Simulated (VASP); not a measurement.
Input of a VASP 6.6.1 run:

File INCAR:

```
  PREC = Accurate
  ENCUT = 520
  EDIFF = 1E-8
  ISMEAR = 0
  SIGMA = 0.01
  LREAL = False
  LASPH = True
  NELM = 60
  ALGO = Normal
  ISIF = 2
  LWAVE = False
  LCHARG = False
  GGA = PE
  LEPSILON = True
```

The input KPOINTS:

```
regular mesh
0
Gamma
  9 9 4
```

POSCAR

```
In2O3
1.0
    3.4198147543      0.0000000000      0.0000000000
   -1.7099073772      2.9616464535      0.0000000000
    0.0000000000      0.0000000000      6.0963728731
In O
2 3
Direct
    0.3333333333      0.6666666667      0.2370774608
    0.6666666667      0.3333333333      0.7629225392
    0.0000000000      0.0000000000      0.0000000000
    0.3333333333      0.6666666667      0.6542361063
    0.6666666667      0.3333333333      0.3457638937
```

Potentials or basis: VASP PAW PBE potentials, release 64 (In_d, O).

Run with:

```console
$ cat potpaw_PBE.64/In_d/POTCAR potpaw_PBE.64/O/POTCAR > POTCAR
$ mpirun -np 1 vasp_std > vasp.out
```

(1) Predict the electronic dielectric tensor (diagonal).

(2) What does it give for the Born charges (mean of the diagonal)?

(3) Predict the band gap on the k mesh.

Answers

(1) 5.65, 5.65, 7.46.

(2) In +3.40; O -2.46, -2.17 (each value once) e.

(3) 0.79 eV.

Caveat: semilocal functionals underestimate gaps, and a narrow one can read as zero; spin-orbit coupling is left out, which moves the levels of the heavy elements.

The VASP run behind this (5 atoms in its input) took 38 min of wall time on one MPI rank of Intel Xeon 8259CL. The host was shared with other jobs.
